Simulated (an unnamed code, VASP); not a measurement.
**Al in VASP and in the unnamed code**

The input INCAR:

```
SYSTEM = Al
ALGO = Fast
EDIFF = 1E-6
EDIFFG = -0.01
ENCUT = 600
GGA = PE
IBRION = 2
ISIF = 3
ISMEAR = 0
LASPH = .True.
LCHARG = .False.
LREAL = .False.
LWAVE = .False.
NELM = 100
NSW = 100
PREC = Accurate
SIGMA = 0.1
```

File KPOINTS:

```
k-points
0
Gamma
  18 18 6
  0 0 0
```

File POSCAR:

```
Al
1.0
    2.4616837959     -1.4148332508      0.0000000000
    2.4616837959      1.4148332508      0.0000000000
   -1.9870631465      0.0000000000      9.5765400800
Al
4
Direct
    0.2191799021      0.2191799021      0.1231318842
    0.7808200979      0.7808200979      0.8768681158
    0.3648738324      0.3648738324      0.6273705298
    0.6351261676      0.6351261676      0.3726294702
```

Input for the unnamed code:

```yaml
crystal:
  lattice:
    - [2.4616837959, -1.4148332508, 0.0]
    - [2.4616837959, 1.4148332508, 0.0]
    - [-1.9870631465, 0.0, 9.57654008]
  atoms:
    - { symbol: Al, position: [0.2191799021, 0.2191799021, 0.1231318842] }
    - { symbol: Al, position: [0.7808200979, 0.7808200979, 0.8768681158] }
    - { symbol: Al, position: [0.3648738324, 0.3648738324, 0.6273705298] }
    - { symbol: Al, position: [0.6351261676, 0.6351261676, 0.3726294702] }
basis:
  ecutwfc: 420
kpoints:
  mp_grid: { grid: [18, 18, 6] }
hamiltonian:
  xc: pbe
scf:
  occupations: { method: gaussian, width: 0.1 }
output:
  forces: true
  stress: true
  eigenvalues: true
relax:
  adjacent_minimum: "off"
  f_tol: 0.01
  max_steps: 80
  cell: { stress_tol: 0.05 }
```

Alike in both runs: task relaxation of cell and atoms; functional PBE; k mesh 18 × 18 × 6; occupations gaussian, width 0.1 eV; no spin polarisation.

```csv
,VASP,unnamed code
version,VASP 6.6.1,unnamed code
potentials or method,"VASP PAW PBE potentials, release 64 (Al)","scalar-relativistic, plane waves, PAW"
plane-wave cutoff (eV),600,420
valence electrons in the cell,12,12
```

|  | VASP | unnamed code | unnamed code less VASP |
| --- | --- | --- | --- |
| gap on the k mesh at the Fermi level, each at its own relaxed structure (eV) | none | none | - |
| relaxed volume (Å³/atom) | 16.57 | 16.58 | +0.013 |
| relaxed length of the cell vector where the two differ most in proportion (Å) | 9.474 | 9.476 | +0.0023 |

A gap of «none» marks a metal or a gap that the smearing closes.
